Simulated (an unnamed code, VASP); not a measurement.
# SnTeSe in VASP and in the unnamed code

```
CELL_PARAMETERS angstrom
3.47306 0.00000 0.00000
-1.73653 3.00776 0.00000
0.00000 0.00000 32.00000
ATOMIC_POSITIONS crystal
Sn 0.00000 0.00000 0.50000
Se 0.33333 0.66667 0.55095
Te 0.33333 0.66667 0.44905
```

Alike in both runs: task single point; functional PBE; dispersion D3(BJ); k mesh 6 × 6 × 1; occupations gaussian, width 0.1 eV; no spin polarisation.

|  | VASP | unnamed code |
| --- | --- | --- |
| version | VASP 6.6.1 | unnamed code |
| potentials or method | VASP PAW PBE potentials, release 64 (Sn_d, Se, Te), cutoff 400 eV | scalar-relativistic, plane waves, PAW |
| valence electrons in the cell | 26 | 46 |

```tsv
	VASP	unnamed code	unnamed code less VASP
gap on the k mesh at the Fermi level (eV)	none	none	-
rms of the force components (eV/Å)	2.825	2.797	-0.0281
```

Atom by atom the forces differ by 0.028 eV/Å (rms over components). A gap of «none» marks a metal or a gap that the smearing closes. VASP's potentials hold 26 valence electrons a cell and the unnamed code's 46, so a difference there can come from the potentials and not from the codes.

Neither program's run includes spin-orbit coupling.

Time and hardware:

|  | VASP | unnamed code |
| --- | --- | --- |
| wall time | not given | 9.5 s |
| run on | 1 core | 1 thread |
| processor | AMD EPYC 7R13 (Zen 3) | Arm Neoverse V1 |
| launch command | `mpirun -np 1 vasp_std > vasp.out` | `dft run input.yaml --threads 1 --pin off --max-ram 3072MiB --backend cpu --events-out ev --progress --plain --runs-dir out` |

Each run was timed once on a shared host, so it is rough. A run may also have computed things that aren't shown. The unnamed code was a development build.
